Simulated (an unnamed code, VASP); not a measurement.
## Two plane-wave programs on SrLi2SnS4

The input INCAR:

```
SYSTEM = SrLi2SnS4
PREC     = Accurate       ! precision mode
ENCUT    = 520            ! plane-wave cutoff, eV
EDIFF    = 1E-6           ! SCF threshold, eV
ISMEAR   = 0              ! smearing method
SIGMA    = 0.01           ! smearing width, eV
LREAL    = .False.        ! projectors in reciprocal space
LASPH    = .True.         ! aspherical terms in the spheres
NELM     = 80             ! most SCF steps
ALGO     = Normal         ! electronic algorithm
ISIF     = 2              ! what is computed and relaxed
LWAVE    = .False.        ! write WAVECAR
LCHARG   = .False.        ! write CHGCAR
GGA      = PE             ! functional
NBANDS   = 37             ! bands
```

File KPOINTS:

```
regular mesh
0
Gamma
  4 4 4
  0 0 0
```

File POSCAR:

```
SrLi2SnS4
1.0
   -3.4158706773      3.4158706773      4.1345662057
    3.4158706773     -3.4158706773      4.1345662057
    3.4158706773      3.4158706773     -4.1345662057
Li Sr Sn S
2 1 1 4
Direct
    0.2500000000      0.7500000000      0.5000000000
    0.7500000000      0.2500000000      0.5000000000
    0.5000000000      0.5000000000      0.0000000000
    0.0000000000      0.0000000000      0.0000000000
    0.0370007284      0.0370007284      0.4170733957
    0.9629992716      0.3800726673      0.0000000000
    0.6199273327      0.6199273327      0.5829266043
    0.3800726673      0.9629992716      0.0000000000
```

Input for the unnamed code:

```yaml
crystal:
  lattice:
    - [-3.4158706773, 3.4158706773, 4.1345662057]
    - [3.4158706773, -3.4158706773, 4.1345662057]
    - [3.4158706773, 3.4158706773, -4.1345662057]
  atoms:
    - { symbol: Li, position: [0.25, 0.75, 0.5] }
    - { symbol: Li, position: [0.75, 0.25, 0.5] }
    - { symbol: Sr, position: [0.5, 0.5, 0.0] }
    - { symbol: Sn, position: [0.0, 0.0, 0.0] }
    - { symbol: S, position: [0.0370007284, 0.0370007284, 0.4170733957] }
    - { symbol: S, position: [0.9629992716, 0.3800726673, 0.0] }
    - { symbol: S, position: [0.6199273327, 0.6199273327, 0.5829266043] }
    - { symbol: S, position: [0.3800726673, 0.9629992716, 0.0] }
kpoints:
  mp_grid: { grid: [4, 4, 4] }
hamiltonian:
  xc: pbe
scf:
  occupations: { method: fixed }
  n_extra_bands: 6
output:
  forces: true
  stress: true
  eigenvalues: true
```

Alike in both runs: task single point; functional PBE; k mesh 4 × 4 × 4; no spin polarisation.

|  | VASP | unnamed code |
| --- | --- | --- |
| version | VASP 6.6.1 | unnamed code |
| potentials or method | VASP PAW PBE potentials, release 64 (Li_sv, Sr_sv, Sn_d, S) | plane waves, PAW |
| plane-wave cutoff (eV) | 520 | 420 |
| occupations | gaussian, width 0.01 eV | fixed |
| valence electrons in the cell | 54 | 54 |

The unnamed code gave:

| Quantity | Value |
| --- | --- |
| gap on the k mesh at the Fermi level (eV) | 2.15 |
| rms of the force components (eV/Å) | 0.138 |

Q: What did VASP give for the same quantities?

A: gap on the k mesh at the Fermi level (eV): 2.17; rms of the force components (eV/Å): 0.145.

Atom by atom the forces differ by 0.007 eV/Å (rms over components).

Noted on VASP's run: the cutoff is under 1.25 times that of the potentials, so the pressure is a little rough.

Run times:

|  | unnamed code | VASP |
| --- | --- | --- |
| wall time | 3.7 s | not given |
| run on | 2 threads | 1 core |
| processor | Arm Neoverse V1 | virtual AMD Turin |
| launch command | `dft run input.yaml --threads 2 --pin off --max-ram 3686MiB --backend cpu --events-out ev --progress --plain --runs-dir out` | `mpirun -np 1 vasp_std > vasp.out` |

Each time is that of a single run on a host shared with other jobs, which can slow it. A run may also have computed things that aren't shown. The unnamed code was a development build. These times show the scale of the cost.
